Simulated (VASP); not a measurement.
# Cl in VASP: a series of runs, part 2 of 2

VASP 6.6.1. The steps go on from the part before.

### 3 Single point, PBE

Contents of INCAR:

```
SYSTEM = Cl
  PREC = Accurate
  ENCUT = 520
  EDIFF = 1E-6
  ISMEAR = -1
  SIGMA = 0.02
  LREAL = Auto
  LASPH = .True.
  NELM = 80
  ALGO = Normal
  ISIF = 2
  LWAVE = .False.
  LCHARG = .True.
  GGA = PE
  LELF = .True.
  LVHAR = .True.
  NBANDS = 70
```

Contents of KPOINTS:

```
Automatic mesh
0
Gamma
  1 1 1
  0 0 0
```

Contents of POSCAR:

```
Cl
1.0
    8.4343270000      0.0000000000      0.0000000000
    0.0000000000      8.4343270000      0.0000000000
    0.0000000000      0.0000000000      8.4343270000
Cl
16
Direct
    0.4931632364      0.8406716979      0.7288429770
    0.5283409097      0.8203262691      0.4924518577
    0.0096984620      0.3713159331      0.0622100613
   -0.0028692271      0.1266253964      0.0941272493
    0.5188321487      1.0533383399      0.1526499980
    0.5065727236      0.8049130654      0.1547841339
    0.4857886112      0.4263647829      0.1483698699
    0.4980598926      0.3951708299      0.4001504803
   -0.0181045862      0.5120859080      0.4448724836
   -0.0074813319      0.7581162077      0.4694387590
    1.1088970110      0.8307242534      0.9153545979
    1.1385614999      0.5934083419      0.9217688619
    0.5413472824      0.1559934776      0.7494136758
    0.5126431546      0.3992731133      0.7554841068
    1.0090075948      0.1375450584      0.6948627911
    0.9845006009      0.1359207439      0.4486427903
```

Potentials or basis: VASP PAW PBE potentials, release 64 (Cl).

Command:

```bash
> cat potpaw_PBE.64/Cl/POTCAR > POTCAR
> mpirun -np 1 vasp_gam > vasp.out
```

Run time: 1.9 min. Hardware: 1 thread of Intel Xeon 8259CL, shared host; peak memory 0.51 GiB.

It converged, with:

```
Free energy   : -30.2257 eV
Pressure      : -1.2 GPa
Largest force : 0.878 eV/Å
```

Forces on the atoms (eV/Å):
```
Cl   0.374 -0.339  0.442
Cl  -0.172 -0.085 -0.311
Cl   0.137 -0.546 -0.003
Cl  -0.201  0.039 -0.075
Cl  -0.178 -0.425 -0.059
Cl   0.122  0.515 -0.113
Cl   0.318 -0.355  0.738
Cl  -0.083  0.408 -0.619
Cl   0.048  0.556  0.233
Cl  -0.072 -0.544 -0.241
Cl   0.071  0.189  0.037
Cl  -0.129  0.329 -0.073
Cl  -0.337  0.028  0.066
Cl   0.061  0.234 -0.134
Cl  -0.158  0.026 -0.333
Cl   0.199 -0.030  0.445
```

Stress tensor (GPa, compression positive):
```
 0.30  0.11 -0.11
 0.11 -1.86 -0.11
-0.11 -0.11 -1.95
```

Levels at points of the mesh, in eV from the Fermi level:
```
           k point  band 53  band 54  band 55  band 56  band 57  band 58  band 59  band 60
(0.00, 0.00, 0.00)    -0.83    -0.79    -0.54    -0.51     1.36     1.61     1.85     1.92
```

Caveat: the k points lie up to 0.74 Å⁻¹ apart; the atoms stand as in a frame of molecular dynamics.

### 4 Single point, PBE

Contents of INCAR:

```
SYSTEM = Cl
PREC = Accurate
ENCUT = 520
EDIFF = 1E-6
ISMEAR = -1
SIGMA = 0.02
LREAL = Auto
LASPH = .True.
NELM = 80
ALGO = Normal
ISIF = 2
LWAVE = .False.
LCHARG = .False.
GGA = PE
NBANDS = 70
```

Contents of KPOINTS:

```
regular mesh
0
Gamma
  1 1 1
  0 0 0
```

Contents of POSCAR:

```
Cl
1.0
    8.4343270000      0.0000000000      0.0000000000
    0.0000000000      8.4343270000      0.0000000000
    0.0000000000      0.0000000000      8.4343270000
Cl
16
Direct
    0.5331782844      0.8076163042      0.7588987242
    0.5073670964      0.8115525993      0.5118487818
   -0.0363751607      0.3446036655      0.0170730872
   -0.0173694949      0.1107023714      0.0698929506
    0.5019013372      1.0652539319      0.1502194544
    0.5300719311      0.8194489021      0.1664151746
    0.4985104324      0.4046440220      0.1447655515
    0.5211796982      0.3867172805      0.3925031600
   -0.0530451333      0.5183816089      0.4506702194
   -0.0540529197      0.7611395669      0.4190138703
    1.1492677483      0.8319810223      0.9595904925
    1.1471928940      0.5915587574      0.9040792466
    0.4902228714      0.1406988370      0.7627283125
    0.4797537492      0.3946372959      0.7440546234
    1.0210773189      0.0975892919      0.6818801310
    1.0120190977      0.1308225304      0.4379009730
```

Command:

```bash
> cat potpaw_PBE.64/Cl/POTCAR > POTCAR
> mpirun -np 1 vasp_gam > vasp.out
```

Run time: 1.8 min. Hardware: 1 thread of Intel Xeon 8259CL, shared host; peak memory 0.5 GiB.

The run converged. Its results:

```yaml
Free_energy: -30.1980 eV
Pressure: -1.6 GPa
Largest_force: 1.098 eV/Å
```

Forces on the atoms (eV/Å):
```
Cl  -0.311  0.048 -0.354
Cl   0.204 -0.061  0.244
Cl   0.233 -0.016  0.096
Cl  -0.092 -0.129 -0.126
Cl   0.134 -0.378  0.109
Cl  -0.215  0.251 -0.061
Cl   0.158 -0.110  0.498
Cl  -0.302  0.243 -0.349
Cl   0.122  0.421 -0.140
Cl   0.163 -0.440  0.098
Cl  -0.033 -0.765 -0.274
Cl  -0.162  1.030  0.341
Cl   0.111  0.736 -0.198
Cl   0.334 -0.787  0.133
Cl  -0.105  0.116 -0.539
Cl  -0.238 -0.159  0.524
```

Stress tensor (GPa, compression positive):
```
 0.29  0.08 -0.04
 0.08 -2.79  0.05
-0.04  0.05 -2.43
```

Levels at points of the mesh, in eV from the Fermi level:
```csv
k point,band 54,band 55,band 56,band 57,band 58,band 59
"(0.00, 0.00, 0.00)",-0.83,-0.54,-0.50,1.23,1.58,1.73
```

Caveat: the k points lie up to 0.74 Å⁻¹ apart; the atoms stand as in a frame of molecular dynamics.

### 5 Relaxation of the atoms, PBE

Contents of INCAR:

```
ALGO = Normal
EDIFF = 1E-7
EDIFFG = -0.3
ENCUT = 520
GGA = PE
IBRION = 2
ISIF = 2
ISMEAR = -1
LASPH = T
LCHARG = F
LREAL = Auto
LWAVE = F
NELM = 80
NSW = 35
PREC = Accurate
SIGMA = 0.02
```

Contents of KPOINTS:

```
k-points
0
Gamma
  1 1 1
```

Contents of POSCAR:

```
Cl
1.0
    8.4343270000      0.0000000000      0.0000000000
    0.0000000000      8.4343270000      0.0000000000
    0.0000000000      0.0000000000      8.4343270000
Cl
16
Direct
    0.4103554000      0.8784600000      0.8682312000
    0.3650932000      0.9155003000      0.6365861000
    0.0917753000      0.3522738000     -0.0391375000
    0.1276839000      0.2319362000      0.1641100000
    0.7623877000      0.9348808000      0.2496318000
    0.7522564000      0.7799053000      0.0680829000
    0.4277577000      0.4223551000      0.2738829000
    0.5978419000      0.4403971000      0.4406940000
   -0.0454191000      0.3763981000      0.4706315000
    0.1006248000      0.5562656000      0.4123310000
    0.9262048000      0.9286164000      0.7893776000
    1.0372270000      0.7234541000      0.7377773000
    0.4883740000      0.2533260000      0.8014067000
    0.4410956000      0.4835457000      0.8443456000
    0.7852764000      0.1984111000      0.8597566000
    0.7766837000      0.1699414000      0.6227002000
```

Command:

```bash
> cat potpaw_PBE.64/Cl/POTCAR > POTCAR
> mpirun -np 1 vasp_gam > vasp.out
```

It took 41 min on 1 thread of Intel Xeon 8259CL, shared host; peak memory 0.59 GiB.

It converged, with:

- Free energy: -29.0454 eV
- Energy gained by relaxing: 151.5 meV/atom
- Ionic steps: 31
- Pressure after relaxing: 0.5 GPa
- Largest force after relaxing: 0.293 eV/Å

Forces in eV/Å, atoms in the order of the input:
```
Cl  -0.054 -0.041 -0.151
Cl   0.019  0.053  0.091
Cl   0.008  0.091 -0.128
Cl   0.014 -0.228  0.127
Cl  -0.013 -0.114 -0.120
Cl  -0.003  0.207  0.063
Cl   0.164  0.121  0.191
Cl  -0.219 -0.176 -0.082
Cl  -0.088 -0.163  0.102
Cl   0.106  0.219 -0.011
Cl   0.003  0.200  0.188
Cl  -0.037 -0.127 -0.051
Cl  -0.009 -0.056 -0.052
Cl   0.062  0.065  0.050
Cl   0.066 -0.002 -0.170
Cl  -0.018 -0.050 -0.046
```

Stress tensor (GPa, compression positive):
```
 0.79 -0.03 -0.11
-0.03  0.08 -0.15
-0.11 -0.15  0.52
```

Step by step:
| step | energy change (eV) | largest force (eV/Å) | pressure (GPa) |
| --- | --- | --- | --- |
| 1 | 0.0000 | 2.8117 | 2.17 |
| 2 | -0.5370 | 1.5333 | 2.80 |
| 3 | -0.6219 | 1.7791 | 3.30 |
| 4 | -0.9726 | 1.1446 | 2.59 |
| 5 | -1.2790 | 1.1007 | 1.20 |
| 6 | -1.4216 | 0.8259 | 1.18 |
| 7 | -1.6050 | 0.9241 | 1.13 |
| 8 | -1.7243 | 0.8449 | 1.31 |
| 9 | -1.7384 | 0.8377 | 1.43 |
| 10 | -1.8273 | 0.7268 | 1.30 |
| 11 | -2.0174 | 0.6231 | 0.88 |
| 12 | -1.9521 | 1.6896 | 0.07 |
| 13 | -2.0731 | 0.9980 | 0.57 |
| 14 | -2.1404 | 0.3189 | 0.73 |
| 15 | -2.1404 | 0.3201 | 0.73 |
| 16 | -2.1638 | 0.4333 | 0.79 |
| 17 | -2.1720 | 0.7471 | 0.86 |
| 18 | -2.1854 | 0.6530 | 0.83 |
| 19 | -2.2199 | 0.4361 | 0.75 |
| 20 | -2.2641 | 0.5679 | 0.58 |
| 21 | -2.2556 | 0.9134 | 0.23 |
| 22 | -2.2763 | 0.6716 | 0.43 |
| 23 | -2.3000 | 0.5592 | 0.39 |
| 24 | -2.3458 | 0.5802 | 0.28 |
| 25 | -2.3278 | 0.9837 | 0.07 |
| 26 | -2.3558 | 0.6256 | 0.20 |
| 27 | -2.3758 | 0.4359 | 0.31 |
| 28 | -2.3943 | 0.3228 | 0.58 |
| 29 | -2.4047 | 0.3019 | 0.56 |
| 30 | -2.4132 | 0.3666 | 0.51 |
| 31 | -2.4237 | 0.2926 | 0.46 |

Final structure:
```
Cl
1.0
     8.43433    0.00000    0.00000
     0.00000    8.43433    0.00000
     0.00000    0.00000    8.43433
Cl
16
Direct
  0.44622 0.89124 0.82441
  0.37896 0.88407 0.59675
  0.06259 0.41758 0.02166
  0.10067 0.20221 0.11715
  0.77318 0.93780 0.25242
  0.70421 0.74630 0.12930
  0.48081 0.40809 0.21887
  0.56036 0.49871 0.42425
  0.00927 0.40079 0.49012
  0.09109 0.59322 0.38355
  0.00060 0.88443 0.83326
  0.02013 0.65110 0.79731
  0.41412 0.27797 0.83106
  0.44963 0.51611 0.82359
  0.80836 0.20473 0.83627
  0.74502 0.13134 0.62044
```

Levels at points of the mesh, in eV from the Fermi level:
| k point | band 53 | band 54 | band 55 | band 56 | band 57 | band 58 | band 59 | band 60 |
| --- | --- | --- | --- | --- | --- | --- | --- | --- |
| (0.00, 0.00, 0.00) | -0.68 | -0.65 | -0.59 | -0.49 | 1.77 | 1.85 | 2.05 | 2.28 |

Caveat: the k points lie up to 0.74 Å⁻¹ apart; the relaxation stopped at a loose force limit of 0.3 eV/Å, so its end isn't a converged minimum.

### 6 The runs side by side

```csv
task,cell,pressure (GPa),largest force (eV/Å)
single point,"as given, atomic positions A",-0.8,1.48
single point,"as given, atomic positions B",-1.2,0.88
single point,"as given, atomic positions C",-1.6,1.10
relaxation of the atoms,"atoms relaxed, atomic positions D",0.5,0.29
```

Alike in all rows: level PBE; potentials or basis VASP PAW PBE potentials, release 64 (Cl); no spin polarisation; k mesh 1 × 1 × 1; cutoff (eV) 520; smearing fermi-dirac 0.02 eV.

Caveats: all runs use coarse meshes; the atoms stand as in a frame of molecular dynamics (at least some runs); the relaxation stopped at a loose force limit of 0.3 eV/Å, so its end isn't a converged minimum (at least some runs).

Total energies depend on the potentials used, so only differences within one code and one set of settings carry meaning.
